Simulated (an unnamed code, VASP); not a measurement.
# Ge3PS4 in VASP and in the unnamed code

Contents of INCAR:

```
SYSTEM = Ge3PS4
PREC = Accurate
ENCUT = 600
EDIFF = 1E-7
ISMEAR = 0
SIGMA = 0.1
LREAL = .False.
LASPH = .True.
NELM = 100
ALGO = Normal
ISIF = 3
LWAVE = .False.
LCHARG = .False.
GGA = PE
IBRION = 2
NSW = 90
EDIFFG = -0.04
```

Contents of KPOINTS:

```
regular mesh
0
Gamma
  4 4 4
  0 0 0
```

The input POSCAR:

```
Ge3PS4
1.0
    5.6223188754      0.0000000000      0.0000000000
    0.0000000000      5.6223188754      0.0000000000
    0.0000000000      0.0000000000      5.6223188754
Ge P S
3 1 4
Direct
    0.5000000000      0.0000000000      0.0000000000
    0.0000000000      0.5000000000      0.0000000000
    0.0000000000      0.0000000000      0.5000000000
    0.0000000000      0.0000000000      0.0000000000
    0.2350000000      0.2350000000      0.2350000000
    0.2350000000      0.7650000000      0.7650000000
    0.7650000000      0.7650000000      0.2350000000
    0.7650000000      0.2350000000      0.7650000000
```

Input for the unnamed code:

```yaml
crystal:
  lattice:
    - [5.6223188754, 0.0, 0.0]
    - [0.0, 5.6223188754, 0.0]
    - [0.0, 0.0, 5.6223188754]
  atoms:
    - { symbol: Ge, position: [0.5, 0.0, 0.0] }
    - { symbol: Ge, position: [0.0, 0.5, 0.0] }
    - { symbol: Ge, position: [0.0, 0.0, 0.5] }
    - { symbol: P, position: [0.0, 0.0, 0.0] }
    - { symbol: S, position: [0.235, 0.235, 0.235] }
    - { symbol: S, position: [0.235, 0.765, 0.765] }
    - { symbol: S, position: [0.765, 0.765, 0.235] }
    - { symbol: S, position: [0.765, 0.235, 0.765] }
basis:
  ecutwfc: 420
kpoints:
  mp_grid: { grid: [4, 4, 4] }
hamiltonian:
  xc: pbe
scf:
  occupations: { method: gaussian, width: 0.1 }
  lower_state_search: "off"
output:
  forces: true
  stress: true
  eigenvalues: true
relax:
  adjacent_minimum: "off"
  f_tol: 0.04
  max_steps: 70
  cell: { stress_tol: 0.4 }
```

Alike in both runs: task relaxation of cell and atoms; functional PBE; k mesh 4 × 4 × 4; occupations gaussian, width 0.1 eV; no spin polarisation.

|  | VASP | unnamed code |
| --- | --- | --- |
| version | VASP 6.6.1 | unnamed code |
| potentials or method | VASP PAW PBE potentials, release 64 (Ge_d, P, S), cutoff 600 eV | scalar-relativistic, plane waves, PAW |
| valence electrons in the cell | 71 | 71 |

The unnamed code gave:

| Item | Value |
| --- | --- |
| gap on the k mesh at the Fermi level, each at its own relaxed structure (eV) | none |
| relaxed volume (Å³/atom) | 33.49 |
| relaxed cell length with the largest relative difference (Å) | 6.446 |

Problem. Which values does VASP return?

Solution. gap on the k mesh at the Fermi level, each at its own relaxed structure (eV): none; relaxed volume (Å³/atom): 33.70; relaxed cell length with the largest relative difference (Å): 6.460.

A gap of «none» marks a metal or a gap that the smearing closes.

Noted on VASP's run: the volume moved by over 15 %.

Run times:

- unnamed code: 62 s of wall time on 1 thread of an Arm Neoverse V2, started by `dft run input.yaml --threads 1 --pin off --max-ram 2560MiB --backend cpu --events-out ev --progress --plain --runs-dir out`.

Each run was timed once on a host shared with other jobs, which can slow it. The unnamed code's time covers its whole relaxation, of 8 steps. The unnamed code was a development build.
